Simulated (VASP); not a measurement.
Crystal: Co.

```
Co
1.0
     2.45839    0.00000    0.00000
    -1.22920    2.12903    0.00000
     0.00000    0.00000    3.96069
Co
2
Direct
  0.33333 0.66667 0.25000
  0.66667 0.33333 0.75000
```

Base run:

```yaml
Program: VASP 6.6.1
Functional: PBE
Potentials_or_basis: VASP PAW PBE potentials, release 64 (Co)
Cutoff: 520 eV
k_mesh: 15 × 15 × 8
Occupations: gaussian, width 1 eV
Spin: no spin polarisation
```

Its results: band gap on the k mesh zero (band 9 reaches 11.29 eV, above the bottom of band 10 at 9.73 eV); pressure 6.9 GPa.

Q: The run is repeated on the same cell with these changes: occupations from gaussian, width 1 eV to gaussian, width 0.3 eV. What comes out?

A: Band gap on the k mesh zero (band 9 reaches 11.23 eV, above the bottom of band 10 at 9.68 eV); pressure -0.5 GPa.

Caveats: the run has no spin polarisation.

Of two timed runs behind this (PBE single point; inputs of 2 atoms), the shorter needed 36 s of wall time and the longer 38 s, on one MPI rank of Intel Xeon Platinum 8259CL (Skylake/Cascade Lake). The hosts were shared with other jobs, which can slow a run.
